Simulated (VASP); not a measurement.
Input of a VASP 6.6.1 run:

INCAR

```
PREC = Accurate ; ENCUT = 600
EDIFF = 1E-6 ; ISMEAR = 0
SIGMA = 0.01 ; LREAL = F
LASPH = T ; NELM = 120
ALGO = Normal ; ISIF = 2
LWAVE = F ; LCHARG = T
LELF = T ; LVHAR = T
NBANDS = 20 ; GGA_COMPAT = F
```

The input KPOINTS:

```
Automatic mesh
0
Gamma
  7 7 7
```

The input POSCAR:

```
CdF2
1.0
    3.7463067103      0.0000000000      0.0000000000
    1.8731533552      3.2443967815      0.0000000000
    1.8731533552      1.0814655938      3.0588466201
Cd F
1 2
Direct
    0.0000000000      0.0000000000      0.0000000000
    0.2500000000      0.2500000000      0.2500000000
    0.7500000000      0.7500000000      0.7500000000
```

Potentials or basis: VASP PAW LDA potentials, release 64 (Cd, F).

The run is started by

```bash
$ cat potpaw_LDA.64/Cd/POTCAR potpaw_LDA.64/F/POTCAR > POTCAR
$ mpirun -np 1 vasp_std > vasp.out
```

Problem. What does it give for the pressure?

Solution. 1.0 GPa.

Problem. What does it give for the band gap on the k mesh?

Solution. 3.04 eV (least direct gap 3.39 eV).

Caveat: an odd mesh through Γ misses points on the zone boundary, where band edges can lie.

Run time: the LDA single point behind this (3 atoms in its input) took 12 s of wall time on one MPI rank of Intel Xeon 8481C. The host was shared with other jobs, which can slow a run.
